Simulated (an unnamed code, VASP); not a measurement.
## Cl: VASP and the unnamed code over several settings

```
Cl
1.0
     3.14500   -2.25000    0.00000
     3.14500    2.25000    0.00000
     0.00000    0.00000    8.21000
Cl
4
Direct
  0.37000 0.63000 0.40000
  0.13000 0.87000 0.90000
  0.63000 0.37000 0.60000
  0.87000 0.13000 0.10000
```

Single points on this cell with VASP 6.6.1 and the unnamed code. Each row is one pair of runs. Alike in all rows: spin: off; VASP's potentials, cutoff: VASP PAW PBE potentials, release 64 (Cl), 520 eV; the unnamed code's potentials, cutoff: unnamed-code PAW, 420 eV.

```csv
level,k mesh,smearing,"gap on the k mesh at the Fermi level (eV), VASP","gap on the k mesh at the Fermi level (eV), the unnamed code","least direct gap on the mesh (eV), VASP","least direct gap on the mesh (eV), the unnamed code","pressure (GPa), VASP","pressure (GPa), the unnamed code"
PBE-based screened hybrid,4 × 4 × 2,"fermi-dirac, width 0.05 eV",3.49,3.45,3.57,3.53,-0.4,0.0
PBE,7 × 7 × 4,"gaussian, width 0.011 eV",2.54,2.49,2.59,2.55,0.3,0.7
PBE,7 × 7 × 4,"gaussian, width 0.012 eV",2.54,2.49,2.59,2.55,0.3,0.7
PBE,7 × 7 × 4,"gaussian, width 0.013 eV",2.54,2.49,2.59,2.55,0.3,0.7
PBE,7 × 7 × 4,"gaussian, width 0.014 eV",2.54,2.49,2.59,2.55,0.3,0.7
PBE,7 × 7 × 4,"gaussian, width 0.016 eV",2.54,2.49,2.59,2.55,0.3,0.7
PBE,7 × 7 × 4,"gaussian, width 0.017 eV",?,2.49,?,2.55,?,0.7
PBE,7 × 7 × 4,"gaussian, width 0.018 eV",2.54,2.49,2.59,2.55,0.3,0.7
```

Problem. Fill in what VASP gave in row 7.

Solution. gap on the k mesh at the Fermi level (eV): 2.54; least direct gap on the mesh (eV): 2.59; pressure (GPa): 0.3.

The k mesh is coarse in some rows, so the values compare programs but aren't converged. Noted on the unnamed code's runs: odd divisions of the mesh miss points on the zone boundary, where band edges often lie, so the gap on the mesh can be too wide.

Wall times: PBE single point in the unnamed code (7 runs), 4.9 to 7.5 s each on 2 threads. Between them, the runs used 1 to 2 threads of various Arm Neoverse and Intel Xeon processors. Each time covers all that its run computed. The hosts were shared, so the times are rough. The unnamed code was a development build.
